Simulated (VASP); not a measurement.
# SrO (P3m1) in VASP: single point with PBE

Aim: the single point of SrO with PBE.

All numbers are computed with VASP 6.6.1; they aren't measurements. Logs are shortened: lines on timing, memory, paths and dates and some standing lists are left out, and cuts for length are marked.

## Step 1: The cell of the first run

The structure is trigonal, space group P3m1 (No. 156). The conventional cell has a = 3.350 Å, b = 3.350 Å, c = 4.045 Å, α = 90.00°, β = 90.00°, γ = 120.00°. Sr (site symmetry 3m) has 3 O at 2.19 Å within 2.9 Å. O (site symmetry 3m) has 3 Sr at 2.19 Å within 2.9 Å.

The cell was generated, and may not be a known phase.

## Step 2: Single point, PBE

INCAR

```
SYSTEM = SrO
PREC     = Accurate       ! precision mode
ENCUT    = 1340           ! plane-wave cutoff, eV
EDIFF    = 1E-6           ! SCF threshold, eV
ISMEAR   = 0              ! smearing method
SIGMA    = 0.1            ! smearing width, eV
LREAL    = .FALSE.        ! projectors in reciprocal space
LASPH    = .TRUE.         ! aspherical terms in the spheres
NELM     = 120            ! most SCF steps
ALGO     = Normal         ! electronic algorithm
ISIF     = 2              ! what is computed and relaxed
LWAVE    = .FALSE.        ! write WAVECAR
LCHARG   = .TRUE.         ! write CHGCAR
GGA      = PE             ! functional
LELF     = .TRUE.         ! ELF
LVHAR    = .TRUE.       
NBANDS   = 15             ! bands
GGA_COMPAT= .FALSE.
```

KPOINTS

```
regular mesh
0
G
  6 6 4
  0 0 0
```

POSCAR

```
SrO
1.0
    3.3498115500      0.0000000000      0.0000000000
   -1.6749057700      2.9010219000      0.0000000000
    0.0000000000      0.0000000000      4.0448084600
Sr O
1 1
Direct
    0.0000000000      0.0000000000      0.6997549700
    0.3333333300      0.6666666700      0.4440246200
```

Potentials or basis: VASP PAW PBE potentials, release 64 (Sr_sv, O_h).

Run with:

```bash
$ cat potpaw_PBE.64/Sr_sv/POTCAR potpaw_PBE.64/O_h/POTCAR > POTCAR
$ mpirun -np 1 vasp_std > vasp.out
```

OUTCAR:

```text
SYSTEM = SrO
   PREC = Accurate
   ENCUT = 1340
   EDIFF = 1E-6
   ISMEAR = 0
   LREAL = .FALSE.
   LASPH = .TRUE.
   NELM = 120
   ISIF = 2
   GGA = PE

 ion  position               nearest neighbor table
   1  0.000  0.000  0.700-   2 2.19   2 2.19   2 2.19
   2  0.333  0.667  0.444-   1 2.19   1 2.19   1 2.19

  LATTYP: Found a hexagonal cell.
 ALAT       =     3.3498115500
 C/A-ratio  =     1.2074734353

  Lattice vectors:

 A1 = (   3.3498115500,   0.0000000000,   0.0000000000)
 A2 = (  -1.6749057700,   2.9010219000,   0.0000000000)
 A3 = (   0.0000000000,   0.0000000000,   4.0448084600)

Analysis of symmetry for initial positions (statically):
=====================================================================
 Subroutine PRICEL returns:
 Original cell was already a primitive cell.

 Routine SETGRP: Setting up the symmetry group for a
 hexagonal supercell.

 Subroutine GETGRP returns: Found  6 space group operations
 (whereof  6 operations were pure point group operations)
 out of a pool of 24 trial point group operations.

The static configuration has the point symmetry C_3v.

Analysis of symmetry for dynamics (positions and initial velocities):
=====================================================================
 Subroutine PRICEL returns:
 Original cell was already a primitive cell.

 Routine SETGRP: Setting up the symmetry group for a
 hexagonal supercell.

 Subroutine GETGRP returns: Found  6 space group operations
 (whereof  6 operations were pure point group operations)
 out of a pool of 24 trial point group operations.

The dynamic configuration has the point symmetry C_3v.

 Subroutine INISYM returns: Found  6 space group operations
 (whereof  6 operations are pure point group operations),
 and found     1 'primitive' translations

----------------------------------------------------------------------------------------

                                     Primitive cell

  volume of cell :      39.3069

  direct lattice vectors                    reciprocal lattice vectors
     3.349811550  0.000000000  0.000000000     0.298524256  0.172353059  0.000000000
    -1.674905770  2.901021900  0.000000000     0.000000000  0.344706119  0.000000000
     0.000000000  0.000000000  4.044808460     0.000000000  0.000000000  0.247230496

  length of vectors
     3.349811550  3.349811547  4.044808460     0.344706119  0.344706119  0.247230496

  position of ions in fractional coordinates (direct lattice)
     0.000000000  0.000000000  0.699754970
     0.333333330  0.666666670  0.444024620

  ion indices of the primitive-cell ions
   primitive index   ion index
                 1           1
                 2           2

----------------------------------------------------------------------------------------

 KPOINTS: regular mesh

Automatic generation of k-mesh.
 Grid dimensions read from file:
 generate k-points for:    6    6    4

 Generating k-lattice:

  Cartesian coordinates                     Fractional coordinates (reciprocal lattice)
     0.049754043  0.028725510  0.000000000     0.166666667  0.000000000  0.000000000
     0.000000000  0.057451020  0.000000000     0.000000000  0.166666667  0.000000000
     0.000000000  0.000000000  0.061807624     0.000000000  0.000000000  0.250000000

  Length of vectors
     0.057451020  0.057451020  0.061807624

  Shift w.r.t. Gamma in fractional coordinates (k-lattice)
     0.000000000  0.000000000  0.000000000

 Subroutine IBZKPT returns following result:
 ===========================================

 Found     24 irreducible k-points:

 Following reciprocal coordinates:
            Coordinates               Weight
  0.000000  0.000000  0.000000      1.000000
  0.166667  0.000000  0.000000      6.000000
  0.333333 -0.000000  0.000000      6.000000
  0.500000 -0.000000  0.000000      3.000000
  0.166667  0.166667  0.000000      6.000000
  0.333333  0.166667  0.000000     12.000000
[... 16 lines left out ...]
  0.333333  0.166667  0.500000     12.000000
  0.333333  0.333333  0.500000      2.000000
   k-points           NKPTS =     24   k-points in BZ     NKDIM =     24   number of bands    NBANDS=     15
   number of dos      NEDOS =    301   number of ions     NIONS =      2
   total plane-waves  NPLWV =  76800
   dimension x,y,z NGX =    40 NGY =   40 NGZ =   48
   dimension x,y,z NGXF=    80 NGYF=   80 NGZF=   96
   ions per type =               1   1
   NGX,Y,Z   is equivalent  to a cutoff of  19.85, 19.85, 19.73 a.u.
   NGXF,Y,Z  is equivalent  to a cutoff of  39.70, 39.70, 39.46 a.u.
 SYSTEM =  SrO
   PREC   = accura    normal or accurate (medium, high low for compatibility)
   ISTART =      0    job   : 0-new  1-cont  2-samecut
   ICHARG =      2    charge: 1-file 2-atom 10-const
   ISPIN  =      1    spin polarized calculation?
   LNONCOLLINEAR =      F non collinear calculations
   LSORBIT =      F    spin-orbit coupling
   LASPH  =      T    aspherical Exc in radial PAW
   ENCUT  = 1340.0 eV  98.49 Ry    9.92 a.u.  10.00 10.00 12.07*2*pi/ulx,y,z
   NELM   =    120;   NELMIN=  2; NELMDL= -5     # of ELM steps
   EDIFF  = 0.1E-05   stopping-criterion for ELM
   LREAL  =      F    real-space projection
   EDIFFG = 0.1E-04   stopping-criterion for IOM
   NSW    =      0    number of steps for IOM
   IBRION =     -1    ionic relax: 0-MD 1-quasi-New 2-CG
   NFREE  =      0    steps in history (QN), initial steepest desc. (CG)
   ISIF   =      2    stress and relaxation
   ISYM   =      2    0-nonsym 1-usesym 2-fastsym
   POTIM  = 0.5000    time-step for ionic-motion
   TEBEG  =    0.0;   TEEND  =   0.0 temperature during run
   PSTRESS=    0.0 pullay stress
   NELECT =      16.0000    total number of electrons
   NUPDOWN=      -1.0000    fix difference up-down
   EMIN   =  10.00;   EMAX   =-10.00  energy-range for DOS
   EFERMI =   0.00;   METHOD = LEGACY
   ISMEAR =     0;   SIGMA  =   0.10  broadening in eV -4-tet -1-fermi 0-gaus
   EFERMI_NEDOS =   21; number of points for ismear=-14 and -15
   IALGO  =     38    algorithm
   IMIX   =      4    mixing-type and parameters
     AMIX     =   0.40;   BMIX     =  1.00
     AMIX_MAG =   1.60;   BMIX_MAG =  1.00
  volume/ion in A,a.u.               =      19.65       132.63
  Fermi-wavevector in a.u.,A,eV,Ry     =   1.213273  2.292753 20.028188  1.472030
  Thomas-Fermi vector in A             =   2.348730
   LORBIT       =      0    0 simple, 1 ext, 2 COOP (PROOUT), +10 PAW based schemes
   GGA     = PE    functional components
   LHFCALC =     F    Hartree Fock is set to
   AEXX    =    0.0000 exact exchange contribution
   IVDW    =     0    specifies the selected vdW correction
   LEPSILON=     F    determine dielectric tensor
   LRPA    =     F    only Hartree local field effects (RPA)
 non-spin polarized calculation
 Gauss-broadening in eV      SIGMA  =   0.10
  energy-cutoff  :     1340.00
  volume of cell :       39.31
 maximum number of plane-waves:      4410
   NGX = 19   NGY = 19   NGZ = 25

 number of electron      16.0000000 magnetization

 Free energy of the ion-electron system (eV)
  ---------------------------------------------------
  ext. energy  EPLUGINS =         0.00000000
  ---------------------------------------------------
  free energy    TOTEN  =       -10.37317363 eV

  energy without entropy =      -10.37317363  energy(sigma->0) =      -10.37317363

 E-fermi :   1.6254     XC(G=0):  -9.0478

 val. band max:        1.0627404641   @ k =   0.3333   0.3333   0.5000
 cond. band min:       3.6858808542   @ k =   0.0000   0.0000   0.0000
 fundamental gap:      2.6231403901
 Fermi energy:         1.6253570848

 k-point     1 :       0.0000    0.0000    0.0000
  band No.  band energies     occupation
      1     -31.4388      2.00000
      2     -15.3017      2.00000
      3     -12.9149      2.00000
      4     -12.9149      2.00000
      5     -11.8818      2.00000
      6      -0.4911      2.00000
      7       0.2699      2.00000
      8       0.2699      2.00000
      9       3.6859      0.00000
     10       8.0123      0.00000
     11       9.3139      0.00000
     12       9.3139      0.00000
     13      12.0648      0.00000
     14      12.0648      0.00000
     15      12.5972      0.00000

 k-point     2 :       0.1667    0.0000    0.0000
  band No.  band energies     occupation
      1     -31.3766      2.00000
      2     -15.4805      2.00000
      3     -13.3573      2.00000
      4     -13.0186      2.00000
      5     -11.5411      2.00000
      6      -0.4519      2.00000
      7       0.2420      2.00000
      8       0.4471      2.00000
      9       4.6100      0.00000
     10       7.3000      0.00000
     11       8.4705      0.00000
     12       9.5458      0.00000
     13      11.7426      0.00000
     14      12.3366      0.00000
     15      14.9264      0.00000

 k-point     3 :       0.3333   -0.0000    0.0000
  band No.  band energies     occupation
      1     -31.2485      2.00000
      2     -16.0228      2.00000
      3     -13.4756      2.00000
      4     -13.2165      2.00000
      5     -11.4675      2.00000
      6      -0.4727      2.00000
      7       0.6093      2.00000
      8       0.7345      2.00000
      9       5.7695      0.00000
     10       6.6424      0.00000
     11       7.5913      0.00000
     12      10.4318      0.00000
     13      12.0731      0.00000
     14      12.6928      0.00000
     15      14.4846      0.00000
[... 343 lines left out ...]
 k-point    23 :       0.3333    0.1667    0.5000
  band No.  band energies     occupation
      1     -31.1725      2.00000
      2     -16.1589      2.00000
      3     -13.6752      2.00000
      4     -13.4729      2.00000
      5     -11.4781      2.00000
      6      -0.2462      2.00000
      7       0.4036      2.00000
      8       0.8911      2.00000
      9       6.2630      0.00000
     10       7.1765      0.00000
     11       9.5236      0.00000
     12      10.7572      0.00000
     13      11.6090      0.00000
     14      12.7417      0.00000
     15      14.7576      0.00000

 k-point    24 :       0.3333    0.3333    0.5000
  band No.  band energies     occupation
      1     -31.1398      2.00000
      2     -16.1762      2.00000
      3     -13.9906      2.00000
      4     -13.4188      2.00000
      5     -11.4196      2.00000
      6      -0.1692      2.00000
      7       0.4098      2.00000
      8       1.0627      2.00000
      9       6.5291      0.00000
     10       7.5020      0.00000
     11       8.8298      0.00000
     12      10.9448      0.00000
     13      11.0479      0.00000
     14      13.0021      0.00000
     15      15.6857      0.00000

------------------------ aborting loop because EDIFF is reached ----------------------------------------

  FORCE on cell =-STRESS in cart. coord.  units (eV):
  Direction    XX          YY          ZZ          XY          YZ          ZX
  --------------------------------------------------------------------------------------
  -------------------------------------------------------------------------------------
  Total        6.3086568      6.3086568     -1.3015254      0.0000000      0.0000000      0.0000000
  in kB      257.1450340    257.1450339    -53.0510362      0.0000004      0.0000000      0.0000000
  external PRESSURE =     153.7463439 kB  Pullay stress =       0.0000000 kB

 VOLUME and BASIS-vectors are now :
 -----------------------------------------------------------------------------
  energy-cutoff  :     1340.00
  volume of cell :       39.31
      direct lattice vectors                 reciprocal lattice vectors
     3.349811550  0.000000000  0.000000000     0.298524256  0.172353059  0.000000000
    -1.674905770  2.901021900  0.000000000     0.000000000  0.344706119  0.000000000
     0.000000000  0.000000000  4.044808460     0.000000000  0.000000000  0.247230496

 POSITION                                       TOTAL-FORCE (eV/Angst)
 -----------------------------------------------------------------------------------
      0.00000      0.00000      2.83037         0.000000      0.000000      1.559177
     -0.00000      1.93401      1.79599        -0.000000     -0.000000     -1.559177
 -----------------------------------------------------------------------------------
    total drift:                                0.000034     -0.000020     -0.000006

  FREE ENERGIE OF THE ION-ELECTRON SYSTEM (eV)
  ---------------------------------------------------
  free  energy   TOTEN  =       -10.3731736290 eV

  energy  without entropy=      -10.3731736290  energy(sigma->0) =      -10.37317363
```

It took 36 s on 1 thread of AMD EPYC 9R45 (Zen 5), shared host; peak memory 0.27 GiB.

Results:

| Item | Value |
| --- | --- |
| Free energy | -10.3732 eV |
| Pressure | 15.4 GPa |
| Largest force | 1.559 eV/Å |
| Band gap on the k mesh | 2.62 eV (least direct gap 3.42 eV) |

Forces in eV/Å, atoms in the order of the input:
```
Sr   0.000  0.000  1.559
O    0.000  0.000 -1.559
```

Stress tensor (GPa, compression positive):
```
25.71  0.00  0.00
 0.00 25.71  0.00
 0.00  0.00 -5.31
```

Caveat: the stress differs along the axes, from -5 to 26 GPa; forces of over 1 eV/Å act on the atoms, so gaps and moduli don't describe the material at rest. A k mesh can miss the band edges.
